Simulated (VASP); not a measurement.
# Fe5Co: single point with PBE

The system is Fe5Co.

```
Fe Co
1.0
     6.58505   -0.20813    0.11485
    -0.20813    6.46340   -0.07805
     0.11485   -0.07805    6.51842
Fe Co
20 4
Direct
  0.99012 0.18202 0.32361
  0.84376 0.84485 0.19205
  0.47601 0.33124 0.49958
  0.68999 0.00426 0.53538
  0.38961 0.48343 0.84718
  0.56734 0.82959 0.97884
  0.21930 0.99964 0.97698
  0.31620 0.31815 0.18879
  0.66585 0.13946 0.14362
  0.87981 0.97917 0.84387
  0.52987 0.68991 0.31641
  0.35392 0.98271 0.35081
  0.20279 0.65772 0.14005
  0.16528 0.49641 0.50602
  0.54848 0.13475 0.83514
  0.01854 0.62489 0.83603
  0.20496 0.15239 0.66477
  0.66997 0.66178 0.63789
  0.80968 0.49003 0.31493
  0.99429 0.33533 0.98987
  0.34750 0.85970 0.66939
  0.85500 0.34356 0.64185
  0.03134 0.84433 0.50600
  0.70474 0.50310 0.99906
```

```json
{
 "Program": "VASP 6.6.1",
 "Task": "single point",
 "Functional": "PBE",
 "Potentials or basis": "VASP PAW PBE potentials, release 64 (Fe, Co)",
 "Cutoff": "520 eV",
 "k mesh": "1 × 1 × 1, shifted",
 "Occupations": "fermi-dirac, width 0.0905 eV",
 "Spin": "no spin polarisation"
}
```

* Pressure: -17.0 GPa
* Largest force: 3.607 eV/Å

Forces on the atoms (eV/Å):
```
Fe   0.540 -0.347  0.357
Fe   1.166 -0.570 -0.606
Fe   1.675  0.522 -0.298
Fe   0.221 -0.032 -1.719
Fe  -1.410  0.058 -0.527
Fe  -2.049 -1.303  0.105
Fe  -0.482  0.046  1.831
Fe   0.700  0.231 -0.929
Fe   0.608  1.245  1.744
Fe  -0.144  0.301 -0.149
Fe  -1.063 -0.858  0.376
Fe  -0.307  1.085 -1.131
Fe  -0.407  0.345  0.755
Fe   0.209  0.473 -0.566
Fe  -1.039  2.233 -1.474
Fe   0.524  2.197 -0.958
Fe  -1.344  1.697 -0.173
Fe   0.574 -0.358  0.898
Fe   1.811  0.018  1.195
Fe   1.284 -2.013  0.704
Co   1.380 -3.262  0.680
Co  -0.473 -1.186  0.452
Co  -0.768 -0.366  0.205
Co  -1.207 -0.155 -0.771
```

Stress tensor (GPa, compression positive):
```
-20.37  -3.08   4.42
 -3.08 -14.98  -4.61
  4.42  -4.61 -15.58
```

Levels at points of the mesh, in eV from the Fermi level:
| k point | band 94 | band 95 | band 96 | band 97 | band 98 | band 99 | band 100 | band 101 | band 102 | band 103 |
| --- | --- | --- | --- | --- | --- | --- | --- | --- | --- | --- |
| (0.25, 0.25, 0.25) | -0.23 | -0.19 | -0.12 | -0.08 | -0.01 | 0.03 | 0.09 | 0.13 | 0.16 | 0.20 |

It took 4.2 min on 1 thread of Intel(R) Xeon(R) Platinum 8259CL CPU @ 2.50GHz (Skylake/Cascade Lake), on a shared host, peak memory 0.36 GiB.

Caveat: the k points lie up to 0.97 Å⁻¹ apart, too coarse for converged energies, forces and pressures; the atoms stand as in a frame of molecular dynamics; the run has no spin polarisation. Spin polarisation is off, so any magnetic state and its effect on volume and gap are missing.
